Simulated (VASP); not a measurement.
# InAs (Imm2) in VASP: notebook, part 2 of 2

VASP 6.6.1. Earlier steps stand in the parts before.

**3. Single point, r2SCAN**

The input, POSCAR:

```
InAs
1.0
    0.0000000000      3.0180000000      3.0180000000
    3.0180000000      0.0000000000      3.0180000000
    3.0180000000      3.0180000000      0.0000000000
In As
1 1
Direct
    0.0000000000      0.0000000000      0.0000000000
    0.2516567263      0.2483432737      0.2516567263
```

The input, INCAR.step1:

```
SYSTEM = InAs
PREC = Accurate
ENCUT = 520
ISMEAR = 0
SIGMA = 0.01
LREAL = .False.
LASPH = .True.
NELM = 60
NBANDS = 16
GGA = PE
ALGO = Normal
EDIFF = 1E-4
LWAVE = .True.
LCHARG = .False.
```

The input, INCAR.step2:

```
SYSTEM = InAs
PREC = Accurate
ENCUT = 520
EDIFF = 1E-7
ISMEAR = 0
SIGMA = 0.01
LREAL = .False.
LASPH = .True.
NELM = 60
ALGO = Normal
ISIF = 2
LWAVE = .False.
LCHARG = .True.
METAGGA = R2SCAN
LMIXTAU = .True.
LELF = .True.
LVHAR = .True.
NBANDS = 16
ISTART = 1
```

The input, KPOINTS:

```
Automatic mesh
0
Gamma
  6 6 6
  0 0 0
```

Potentials or basis: VASP PAW PBE potentials, release 64 (In_d, As).

On the command line:

```console
$ cat potpaw_PBE.64/In_d/POTCAR potpaw_PBE.64/As/POTCAR > POTCAR
$ cp INCAR.step1 INCAR
$ mpirun -np 1 vasp_std > vasp.out
$ cp INCAR.step2 INCAR
$ mpirun -np 1 vasp_std > vasp.out
```

OUTCAR:

```text
SYSTEM = InAs
   PREC = Accurate
   ENCUT = 520
   EDIFF = 1E-7
   ISMEAR = 0
   LREAL = .False.
   LASPH = .True.
   NELM = 60
   ISIF = 2
   METAGGA = R2SCAN
   ISTART = 1

 ion  position               nearest neighbor table
   1  0.000  0.000  0.000-   2 2.61   2 2.61   2 2.62   2 2.62
   2  0.252  0.248  0.252-   1 2.61   1 2.61   1 2.62   1 2.62

  LATTYP: Found a face centered cubic cell.
 ALAT       =     6.0360000000

  Lattice vectors:

 A1 = (   0.0000000000,   3.0180000000,   3.0180000000)
 A2 = (   3.0180000000,   0.0000000000,   3.0180000000)
 A3 = (   3.0180000000,   3.0180000000,   0.0000000000)

Analysis of symmetry for initial positions (statically):
=====================================================================
 Subroutine PRICEL returns:
 Original cell was already a primitive cell.

 Routine SETGRP: Setting up the symmetry group for a
 face centered cubic supercell.

 Subroutine GETGRP returns: Found  4 space group operations
 (whereof  4 operations were pure point group operations)
 out of a pool of 48 trial point group operations.

The static configuration has the point symmetry C_2v.

Analysis of symmetry for dynamics (positions and initial velocities):
=====================================================================
 Subroutine PRICEL returns:
 Original cell was already a primitive cell.

 Routine SETGRP: Setting up the symmetry group for a
 face centered cubic supercell.

 Subroutine GETGRP returns: Found  4 space group operations
 (whereof  4 operations were pure point group operations)
 out of a pool of 48 trial point group operations.

The dynamic configuration has the point symmetry C_2v.

 Subroutine INISYM returns: Found  4 space group operations
 (whereof  4 operations are pure point group operations),
 and found     1 'primitive' translations

----------------------------------------------------------------------------------------

                                     Primitive cell

  volume of cell :      54.9778

  direct lattice vectors                    reciprocal lattice vectors
     0.000000000  3.018000000  3.018000000    -0.165672631  0.165672631  0.165672631
     3.018000000  0.000000000  3.018000000     0.165672631 -0.165672631  0.165672631
     3.018000000  3.018000000  0.000000000     0.165672631  0.165672631 -0.165672631

  length of vectors
     4.268096531  4.268096531  4.268096531     0.286953414  0.286953414  0.286953414

  position of ions in fractional coordinates (direct lattice)
     0.000000000  0.000000000  0.000000000
     0.251656726  0.248343274  0.251656726

  ion indices of the primitive-cell ions
   primitive index   ion index
                 1           1
                 2           2

----------------------------------------------------------------------------------------

 KPOINTS: Automatic mesh

Automatic generation of k-mesh.
 Grid dimensions read from file:
 generate k-points for:    6    6    6

 Generating k-lattice:

  Cartesian coordinates                     Fractional coordinates (reciprocal lattice)
    -0.027612105  0.027612105  0.027612105     0.166666667  0.000000000  0.000000000
     0.027612105 -0.027612105  0.027612105     0.000000000  0.166666667  0.000000000
     0.027612105  0.027612105 -0.027612105     0.000000000  0.000000000  0.166666667

  Length of vectors
     0.047825569  0.047825569  0.047825569

  Shift w.r.t. Gamma in fractional coordinates (k-lattice)
     0.000000000  0.000000000  0.000000000

 Subroutine IBZKPT returns following result:
 ===========================================

 Found     46 irreducible k-points:

 Following reciprocal coordinates:
            Coordinates               Weight
  0.000000  0.000000  0.000000      1.000000
  0.166667  0.000000  0.000000      4.000000
  0.000000  0.166667  0.000000      4.000000
  0.333333  0.000000  0.000000      4.000000
  0.000000  0.333333  0.000000      4.000000
  0.500000  0.000000  0.000000      2.000000
[... 16 lines left out ...]
  0.166667  0.000000 -0.166667      2.000000
 -0.166667 -0.333333 -0.166667      2.000000
 [... further k-points ...]
   k-points           NKPTS =     46   k-points in BZ     NKDIM =     46   number of bands    NBANDS=     16
   number of dos      NEDOS =    301   number of ions     NIONS =      2
   total plane-waves  NPLWV =  32768
   dimension x,y,z NGX =    32 NGY =   32 NGZ =   32
   dimension x,y,z NGXF=    64 NGYF=   64 NGZF=   64
   ions per type =               1   1
   NGX,Y,Z   is equivalent  to a cutoff of  12.46, 12.46, 12.46 a.u.
   NGXF,Y,Z  is equivalent  to a cutoff of  24.93, 24.93, 24.93 a.u.
 SYSTEM =  InAs
   PREC   = accura    normal or accurate (medium, high low for compatibility)
   ISTART =      1    job   : 0-new  1-cont  2-samecut
   ICHARG =      0    charge: 1-file 2-atom 10-const
   ISPIN  =      1    spin polarized calculation?
   LNONCOLLINEAR =      F non collinear calculations
   LSORBIT =      F    spin-orbit coupling
   LASPH  =      T    aspherical Exc in radial PAW
   ENCUT  =  520.0 eV  38.22 Ry    6.18 a.u.   7.94  7.94  7.94*2*pi/ulx,y,z
   NELM   =     60;   NELMIN=  2; NELMDL=  0     # of ELM steps
   EDIFF  = 0.1E-06   stopping-criterion for ELM
   LREAL  =      F    real-space projection
   EDIFFG = 0.1E-05   stopping-criterion for IOM
   NSW    =      0    number of steps for IOM
   IBRION =     -1    ionic relax: 0-MD 1-quasi-New 2-CG
   NFREE  =      0    steps in history (QN), initial steepest desc. (CG)
   ISIF   =      2    stress and relaxation
   ISYM   =      2    0-nonsym 1-usesym 2-fastsym
   POTIM  = 0.5000    time-step for ionic-motion
   TEBEG  =    0.0;   TEEND  =   0.0 temperature during run
   PSTRESS=    0.0 pullay stress
   NELECT =      18.0000    total number of electrons
   NUPDOWN=      -1.0000    fix difference up-down
   EMIN   =  10.00;   EMAX   =-10.00  energy-range for DOS
   EFERMI =   0.00;   METHOD = LEGACY
   ISMEAR =     0;   SIGMA  =   0.01  broadening in eV -4-tet -1-fermi 0-gaus
   EFERMI_NEDOS =   21; number of points for ismear=-14 and -15
   IALGO  =     38    algorithm
   IMIX   =      4    mixing-type and parameters
     AMIX     =   0.40;   BMIX     =  1.00
     AMIX_MAG =   1.60;   BMIX_MAG =  1.00
  volume/ion in A,a.u.               =      27.49       185.50
  Fermi-wavevector in a.u.,A,eV,Ry     =   1.128331  2.132236 17.321990  1.273130
  Thomas-Fermi vector in A             =   2.265020
   LORBIT       =      0    0 simple, 1 ext, 2 COOP (PROOUT), +10 PAW based schemes
   METAGGA = R2SCAN    functional components
   LHFCALC =     F    Hartree Fock is set to
   AEXX    =    0.0000 exact exchange contribution
   IVDW    =     0    specifies the selected vdW correction
   LEPSILON=     F    determine dielectric tensor
   LRPA    =     F    only Hartree local field effects (RPA)
 non-spin polarized calculation
 Gauss-broadening in eV      SIGMA  =   0.01
  energy-cutoff  :      520.00
  volume of cell :       54.98
 maximum number of plane-waves:      1492
   NGX = 15   NGY = 15   NGZ = 15

 number of electron      17.9999991 magnetization

 Free energy of the ion-electron system (eV)
  ---------------------------------------------------
  ext. energy  EPLUGINS =         0.00000000
  ---------------------------------------------------
  free energy    TOTEN  =       -38.03077937 eV

  energy without entropy =      -38.03077937  energy(sigma->0) =      -38.03077937

 E-fermi :   4.4023     XC(G=0):  -9.6799

 val. band max:        4.3559492672   @ k =   0.0000   0.0000   0.0000
 cond. band min:       4.6144675809   @ k =   0.0000   0.0000   0.0000
 fundamental gap:      0.2585183137
 Fermi energy:         4.4022799006

 k-point     1 :       0.0000    0.0000    0.0000
  band No.  band energies     occupation
      1     -10.5359      2.00000
      2     -10.5340      2.00000
      3     -10.5318      2.00000
      4     -10.3837      2.00000
      5     -10.3837      2.00000
      6      -8.0003      2.00000
[... 8 lines left out ...]
     15      14.5209      0.00000
     16      14.5210      0.00000
[... 419 lines left out ...]
 k-point    24 :      -0.1667   -0.3333   -0.1667
  band No.  band energies     occupation
      1     -10.6187      2.00000
      2     -10.5127      2.00000
      3     -10.5044      2.00000
      4     -10.3880      2.00000
      5     -10.3789      2.00000
      6      -7.2458      2.00000
[... 8 lines left out ...]
     15      14.0938      0.00000
     16      15.0846      0.00000

 [... further k-points ...]

------------------------ aborting loop because EDIFF is reached ----------------------------------------

  FORCE on cell =-STRESS in cart. coord.  units (eV):
  Direction    XX          YY          ZZ          XY          YZ          ZX
  --------------------------------------------------------------------------------------
  -------------------------------------------------------------------------------------
  Total        0.7698666      0.7687242      0.7698666      0.0000000      0.0000000     -0.0860951
  in kB       22.4356337     22.4023430     22.4356337      0.0000000      0.0000000     -2.5090042
  external PRESSURE =      22.4245368 kB  Pullay stress =       0.0000000 kB

 VOLUME and BASIS-vectors are now :
 -----------------------------------------------------------------------------
  energy-cutoff  :      520.00
  volume of cell :       54.98
      direct lattice vectors                 reciprocal lattice vectors
     0.000000000  3.018000000  3.018000000    -0.165672631  0.165672631  0.165672631
     3.018000000  0.000000000  3.018000000     0.165672631 -0.165672631  0.165672631
     3.018000000  3.018000000  0.000000000     0.165672631  0.165672631 -0.165672631

 POSITION                                       TOTAL-FORCE (eV/Angst)
 -----------------------------------------------------------------------------------
      0.00000      0.00000      0.00000        -0.000000      0.081280     -0.000000
      1.50900      1.51900      1.50900         0.000000     -0.081280      0.000000
 -----------------------------------------------------------------------------------
    total drift:                               -0.000003     -0.000016     -0.000003

  FREE ENERGIE OF THE ION-ELECTRON SYSTEM (eV)
  ---------------------------------------------------
  free  energy   TOTEN  =       -38.0307793730 eV

  energy  without entropy=      -38.0307793730  energy(sigma->0) =      -38.03077937
```

Wall time 66 s (1 thread of Intel Xeon 6975P-C (Granite Rapids), shared host); peak memory 0.2 GiB.

Results:

- Free energy: -38.0308 eV
- Pressure: 2.2 GPa
- Largest force: 0.081 eV/Å
- Band gap on the k mesh: 0.26 eV

Forces on the atoms (eV/Å):
```
In   0.000  0.081  0.000
As   0.000 -0.081  0.000
```

Caveat: the PAW data sets were made with another functional, which shifts forces and pressure a little; spin-orbit coupling is left out, which moves the levels of the heavy elements.

**4. Single point, r2SCAN**

Edit POSCAR of step 3 so:

```diff
@@ -9,2 +9,2 @@
     0.0000000000      0.0000000000      0.0000000000
-    0.2516567263      0.2483432737      0.2516567263
+    0.2533134526      0.2466865474      0.2533134526
```

Edit INCAR.step1 of step 3 so:

```diff
@@ -7,3 +7,3 @@
 LASPH = .True.
-NELM = 60
+NELM = 80
 NBANDS = 16
```

The input, INCAR.step2:

```
SYSTEM = InAs
PREC = Accurate
ENCUT = 520
EDIFF = 1E-6
ISMEAR = 0
SIGMA = 0.01
LREAL = .False.
LASPH = .True.
NELM = 80
ALGO = Normal
ISIF = 2
LWAVE = .False.
LCHARG = .False.
METAGGA = R2SCAN
LMIXTAU = .True.
NBANDS = 16
ISTART = 1
```

The input, KPOINTS:

```
regular mesh
0
Gamma
  6 6 6
  0 0 0
```

On the command line:

```console
$ cat potpaw_PBE.64/In_d/POTCAR potpaw_PBE.64/As/POTCAR > POTCAR
$ cp INCAR.step1 INCAR
$ mpirun -np 1 vasp_std > vasp.out
$ cp INCAR.step2 INCAR
$ mpirun -np 1 vasp_std > vasp.out
```

It took 57 s on 1 thread of Intel Xeon 6975P-C (Granite Rapids), shared host; peak memory 0.2 GiB.

Results (log left out):

```yaml
Free_energy: -38.0296 eV
Pressure: 2.2 GPa
Largest_force: 0.163 eV/Å
Band_gap_on_the_k_mesh: 0.24 eV
```

Forces on the atoms (eV/Å):
```
In   0.000  0.163  0.000
As   0.000 -0.163  0.000
```

Stress tensor (GPa, compression positive):
```
 2.25  0.00 -0.50
 0.00  2.24  0.00
-0.50  0.00  2.25
```

Levels at points of the mesh, in eV from the valence-band top:
```csv
k point,band 5,band 6,band 7,band 8,band 9,band 10,band 11,band 12,band 13,band 14
"(0.00, 0.00, 0.00)",-14.76,-12.38,-0.08,-0.04,0.00,0.24,4.20,4.23,4.26,8.05
"(0.50, 0.00, 0.00)",-14.75,-10.80,-5.99,-1.10,-1.03,1.32,4.96,5.07,7.27,9.65
"(0.00, 0.50, 0.00)",-14.75,-10.82,-5.92,-1.10,-1.03,1.27,4.94,5.05,7.25,9.68
"(0.50, 0.50, 0.00)",-14.73,-10.24,-6.01,-2.45,-2.45,1.77,2.31,9.84,9.95,9.95
"(0.50, 0.00, 0.50)",-14.73,-10.24,-6.00,-2.47,-2.44,1.77,2.32,9.84,9.91,9.99
```

Caveat: the PAW data sets were made with another functional, which shifts forces and pressure a little; spin-orbit coupling is left out, which moves the levels of the heavy elements.
